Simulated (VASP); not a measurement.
Here is a VASP 6.6.1 calculation.

INCAR

```
PREC = Accurate
ENCUT = 520
EDIFF = 1E-6
ISMEAR = 0
SIGMA = 0.05
LREAL = F
LASPH = T
NELM = 100
ALGO = Normal
ISIF = 2
LWAVE = F
LCHARG = F
LDIPOL = T
IDIPOL = 3
DIPOL = 0.5 0.5 0.410
GGA = PE
IVDW = 12
NBANDS = 48
```

Contents of KPOINTS:

```
Automatic mesh
0
Gamma
  9 9 1
```

The input POSCAR:

```
InSe
1.0
    4.0266103543      0.0000000000      0.0000000000
   -2.0133051772      3.4871468580      0.0000000000
    0.0000000000      0.0000000000     28.2707106810
Se In
4 4
Direct
    0.0000000000      0.0000000000      0.1591753405
    0.0000000000      0.0000000000      0.3496677339
    0.0000000000      0.0000000000      0.4702872698
    0.0000000000      0.0000000000      0.6607796632
    0.6666666667      0.3333333333      0.2049979919
    0.6666666667      0.3333333333      0.3038451630
   -0.6666666667     -0.3333333333      0.5161099211
   -0.6666666667     -0.3333333333      0.6149570923
```

Potentials or basis: VASP PAW PBE potentials, release 64 (Se, In_d).

Command:

```bash
$ cat potpaw_PBE.64/Se/POTCAR potpaw_PBE.64/In_d/POTCAR > POTCAR
$ mpirun -np 1 vasp_std > vasp.out
```

Q: What does it give for the largest force?

A: 0.118 eV/Å.

Q: What does it give for the band gap on the k mesh?

A: 1.05 eV (least direct gap 1.11 eV).

Q: Predict the dispersion energy per atom.

A: -0.251 eV.

Forces in eV/Å, atoms in the order of the input:
```
Se   0.000  0.000 -0.010
Se   0.000  0.000 -0.118
Se   0.000  0.000  0.118
Se   0.000  0.000  0.010
In   0.000  0.000  0.006
In   0.000  0.000 -0.051
In   0.000  0.000  0.051
In   0.000  0.000 -0.006
```

Caveat: spin-orbit coupling is left out, which moves the levels of the heavy elements.

Run time: the PBE+D3(BJ) single point behind this (8 atoms in its input) took 5.5 min of wall time on one MPI rank of Intel Xeon Platinum 8559C (Emerald Rapids). The host was shared with other jobs, which can slow a run.
